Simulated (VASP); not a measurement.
B2Pd: single point with PBE

B2Pd:

```
CELL_PARAMETERS angstrom
5.18299 0.00000 0.00000
-2.59150 4.48860 0.00000
0.00000 0.00000 3.03113
ATOMIC_POSITIONS crystal
B 0.25600 0.00000 0.00000
B 0.74399 0.74399 0.00000
B 0.00000 0.25600 0.00000
B 0.58901 0.00000 0.50000
B 0.41099 0.41099 0.50000
B 0.00000 0.58901 0.50000
Pd 0.33333 0.66667 0.00000
Pd 0.66667 0.33333 0.00000
Pd 0.00000 0.00000 0.50000
```

```json
{"Program": "VASP 6.6.1", "Task": "single point", "Functional": "PBE", "Potentials or basis": "VASP PAW PBE potentials, release 64 (B, Pd)", "Cutoff": "500 eV", "k mesh": "6 × 6 × 6", "Occupations": "gaussian, width 0.1 eV", "Spin": "no spin polarisation", "Dipole correction": "no", "Further INCAR settings": "ALGO = Normal; EDIFF = 1e-06; NBANDS = 34"}
```

| Item | Value |
| --- | --- |
| Pressure | 87.5 GPa |
| Largest force | 1.207 eV/Å |
| Band gap on the k mesh | zero (bands 24 and 25 overlap by 2.79 eV) |

Forces in eV/Å, atoms in the order of the input:
```
B   -0.949  0.000  0.000
B    0.474  0.822  0.000
B    0.474 -0.822  0.000
B    1.207  0.000  0.000
B   -0.603 -1.045  0.000
B   -0.603  1.045  0.000
Pd   0.000  0.000  0.000
Pd   0.000  0.000  0.000
Pd   0.000  0.000  0.000
```

Stress tensor (GPa, compression positive):
```
98.65  0.00  0.00
 0.00 98.65  0.00
 0.00  0.00 65.30
```

Levels at points of the mesh, in eV from the Fermi level:
```tsv
k point	band 20	band 21	band 22	band 23	band 24	band 25	band 26	band 27	band 28	band 29
(0.00, 0.00, 0.00)	-4.43	-4.09	-4.09	-3.62	2.15	2.15	2.43	3.92	3.92	4.44
(0.50, 0.00, 0.00)	-2.35	-1.80	-1.54	-0.71	-0.06	0.21	0.54	2.09	2.97	3.88
(0.00, 0.00, 0.50)	-5.03	-3.95	-3.25	-3.25	-2.53	-0.54	1.12	1.12	1.28	1.28
(0.50, 0.00, 0.50)	-4.18	-3.91	-3.47	-2.95	-0.13	0.49	0.55	0.77	2.57	2.59
```

Run time: 63 s on 1 thread of Intel Xeon 8481C (shared host), peak memory 0.21 GiB.

Caveat: the stress differs along the axes, from 65 to 99 GPa; forces of over 1 eV/Å act on the atoms, so gaps and moduli don't describe the material at rest.
